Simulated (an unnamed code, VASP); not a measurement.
## Two plane-wave programs on Co

The input INCAR:

```
  PREC = Accurate
  ENCUT = 600
  EDIFF = 1E-6
  ISMEAR = 0
  SIGMA = 0.05
  LREAL = False
  LASPH = True
  NELM = 200
  ALGO = Normal
  ISIF = 2
  LWAVE = False
  LCHARG = False
  ISPIN = 2
  MAGMOM = 0.5 0.5
  LORBIT = 11
  LMAXMIX = 4
  NBANDS = 20
  GGA_COMPAT = False
```

Contents of KPOINTS:

```
regular mesh
0
Gamma
  20 20 12
```

The input POSCAR:

```
Co
1.0
    2.4294142863      0.0000000000      0.0000000000
   -1.2147071432      2.1039344882      0.0000000000
    0.0000000000      0.0000000000      3.9179372431
Co
2
Direct
    0.3333333333      0.6666666667      0.7500000000
    0.6666666667      0.3333333333      0.2500000000
```

Input for the unnamed code:

```yaml
crystal:
  lattice:
    - [2.4294142863, 0.0, 0.0]
    - [-1.2147071432, 2.1039344882, 0.0]
    - [0.0, 0.0, 3.9179372431]
  atoms:
    - { symbol: Co, position: [0.3333333333, 0.6666666667, 0.75], spin: 0.5 }
    - { symbol: Co, position: [0.6666666667, 0.3333333333, 0.25], spin: 0.5 }
basis:
  ecutwfc: 600
  ecutrho_ratio: 5
kpoints:
  mp_grid: { grid: [20, 20, 12] }
hamiltonian:
  xc: lda
scf:
  occupations: { method: gaussian, width: 0.05 }
output:
  forces: true
  stress: true
  eigenvalues: true
  populations: true
magnetization:
  spin_polarized: true
```

Alike in both runs: task single point; functional LDA; k mesh 20 × 20 × 12; occupations gaussian, width 0.05 eV; collinear spin.

|  | VASP | unnamed code |
| --- | --- | --- |
| version | VASP 6.6.1 | unnamed code |
| potentials or method | VASP PAW LDA potentials, release 64 (Co) | scalar-relativistic, plane waves, PAW |
| plane-wave cutoff (eV) | 600 | 600 |
| valence electrons in the cell | 18 | 34 |

```tsv
	VASP	unnamed code	unnamed code less VASP
pressure (GPa)	-1.3	0.0	+1.31
traceless stress, the component that is largest in VASP (GPa)	-0.19	0.00	+0.188
net moment per atom (μB)	1.49	1.52	+0.028
size of the moment on the site where the two differ most (μB)	1.49	1.57	+0.081
```

LDA's correlation is that of Perdew and Zunger in VASP and of Perdew and Wang (1992) in the unnamed code. Site moments also hang on the region over which each program counts them. VASP's potentials hold 18 valence electrons a cell and the unnamed code's 34, so a difference there can come from the potentials and not from the codes.
